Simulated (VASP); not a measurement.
Runs of VASP 6.6.1 on In3As. The structure is that of space group Pm-3m (No. 221), or close to it. The cells are those of the table. 

```csv
task,cell,gap on the mesh (eV),pressure (GPa)
relaxation of cell and atoms,"relaxed to 30 GPa from a = 4.670 Å, 4 atoms",none,30.1
relaxation of cell and atoms,"relaxed from a = 4.670 Å, 4 atoms",none,-0.1
single point,"a = 4.666 Å, 4 atoms",none,0.0
single point,"a = 4.195 Å, 4 atoms",none,(a)
relaxation of cell and atoms,"relaxed to 15 GPa from a = 4.670 Å, 4 atoms",none,14.9
```

Alike in all rows: level PBE; potentials or basis VASP PAW PBE potentials, release 64 (As, In_d); no spin polarisation; k mesh 4 × 4 × 4; cutoff (eV) 500; smearing methfessel-paxton 0.02 eV.

Problem. Estimate the missing entries.

Solution. (a) 29.9.

Caveats: some runs use coarse meshes; spin-orbit coupling is left out, which moves the levels of the heavy elements; the cell is relaxed towards a set pressure, so the run minimises the enthalpy, not the energy (at least some runs); the relaxation stopped at its first step, so nothing moved (at least some runs).

A k mesh can miss the band edges, and the runs leave out spin-orbit coupling on As, In.

A gap of «none» marks levels without a gap at the run's occupations.

Wall times with 4 atoms in the input: PBE single point (2 runs), 14 to 24 s each; PBE cell relaxation (3 runs), 25 s to 1.8 min each. They ran on one MPI rank of Intel Xeon (Emerald Rapids) or Intel Xeon 8481C. Launch command: `mpirun -np 1 vasp_std > vasp.out`. This isn't a like-for-like benchmark. The hosts were shared with other jobs.
